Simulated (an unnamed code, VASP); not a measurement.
## Si2Mo: VASP beside the unnamed code

Contents of POSCAR:

```
Si2Mo
1.0
    4.5854715599      0.0000000000      0.0000000000
   -2.2927357800      3.9711348592      0.0000000000
    0.0000000000      0.0000000000      6.5797601000
Si Mo
6 3
Direct
    0.1638729800      0.8361270200      0.8333333300
    0.3277459600      0.1638729800      0.1666666700
    0.8361270200      0.6722540400      0.5000000000
    0.8361270200      0.1638729800      0.8333333300
    0.6722540400      0.8361270200      0.1666666700
    0.1638729800      0.3277459600      0.5000000000
    0.5000000000      0.0000000000      0.5000000000
    0.0000000000      0.5000000000      0.1666666700
    0.5000000000      0.5000000000      0.8333333300
```

File INCAR.step1:

```
SYSTEM = Si2Mo
  PREC = Accurate
  ENCUT = 520
  ISMEAR = 0
  SIGMA = 0.05
  LREAL = .False.
  LASPH = .True.
  NELM = 80
  NBANDS = 43
  GGA = PE
  ALGO = Normal
  EDIFF = 1E-4
  LWAVE = .True.
  LCHARG = .False.
```

INCAR.step2

```
SYSTEM = Si2Mo
  PREC = Accurate
  ENCUT = 520
  EDIFF = 1E-7
  ISMEAR = 0
  SIGMA = 0.05
  LREAL = .False.
  LASPH = .True.
  NELM = 80
  ALGO = Normal
  ISIF = 2
  LWAVE = .False.
  LCHARG = .True.
  METAGGA = R2SCAN
  LMIXTAU = .True.
  LELF = .True.
  LVHAR = .True.
  NBANDS = 43
  ISTART = 1
```

Contents of KPOINTS:

```
regular mesh
0
Gamma
  9 9 6
  0 0 0
```

Input for the unnamed code:

```yaml
crystal:
  lattice:
    - [4.5854715599, 0.0, 0.0]
    - [-2.29273578, 3.9711348592, 0.0]
    - [0.0, 0.0, 6.5797601]
  atoms:
    - { symbol: Si, position: [0.16387298, 0.83612702, 0.83333333] }
    - { symbol: Si, position: [0.32774596, 0.16387298, 0.16666667] }
    - { symbol: Si, position: [0.83612702, 0.67225404, 0.5] }
    - { symbol: Si, position: [0.83612702, 0.16387298, 0.83333333] }
    - { symbol: Si, position: [0.67225404, 0.83612702, 0.16666667] }
    - { symbol: Si, position: [0.16387298, 0.32774596, 0.5] }
    - { symbol: Mo, position: [0.5, 0.0, 0.5] }
    - { symbol: Mo, position: [0.0, 0.5, 0.16666667] }
    - { symbol: Mo, position: [0.5, 0.5, 0.83333333] }
basis:
  ecutwfc: 500
  fft_grid_basis: typed
kpoints:
  mp_grid: { grid: [9, 9, 6] }
hamiltonian:
  xc: r2scan
  pseudopotentials: { kind: paw }
scf:
  occupations: { method: gaussian, width: 0.05 }
output:
  forces: true
  stress: true
  eigenvalues: true
  bader: true
  write_density: true
  volumetric_format: npy
```

Alike in both runs: task single point; functional r2SCAN; k mesh 9 × 9 × 6; occupations gaussian, width 0.05 eV; no spin polarisation.

|  | VASP | unnamed code |
| --- | --- | --- |
| version | VASP 6.6.1 | unnamed code |
| potentials or method | VASP PAW PBE potentials, release 64 (Si, Mo_sv) | scalar-relativistic, plane waves, PAW |
| plane-wave cutoff (eV) | 520 | 500 |
| valence electrons in the cell | 66 | 66 |

The unnamed code gave:

| Property | Result |
| --- | --- |
| gap on the k mesh at the Fermi level (eV) | 0.29 |
| pressure (GPa) | -0.2 |
| traceless stress, the component that is largest in VASP (GPa) | -0.04 |
| rms of the force components (eV/Å) | 0.001 |

**Question.** What did VASP give for the same quantities?

**Answer.** gap on the k mesh at the Fermi level (eV): 0.28; pressure (GPa): 0.2; traceless stress, the component that is largest in VASP (GPa): -0.06; rms of the force components (eV/Å): 0.004.

VASP's potentials were made for PBE, not for r2SCAN. Atom by atom the forces differ by 0.003 eV/Å (rms over components).

Cost of the runs:

|  | VASP | unnamed code |
| --- | --- | --- |
| wall time | not given | 46 s |
| run on | 1 core | 2 threads |
| processor | Intel Xeon Platinum 8488C (Sapphire Rapids) | Intel Xeon 6975P-C (Granite Rapids) |
| launch command | `mpirun -np 1 vasp_std > vasp.out` | `dft run input.yaml --threads 2 --pin off --max-ram 4096MiB --backend cpu --events-out ev --progress --plain --runs-dir out` |

Each time is that of a single run on a shared host, so it is rough. A time includes anything else that the run computed. The unnamed code was a development build.
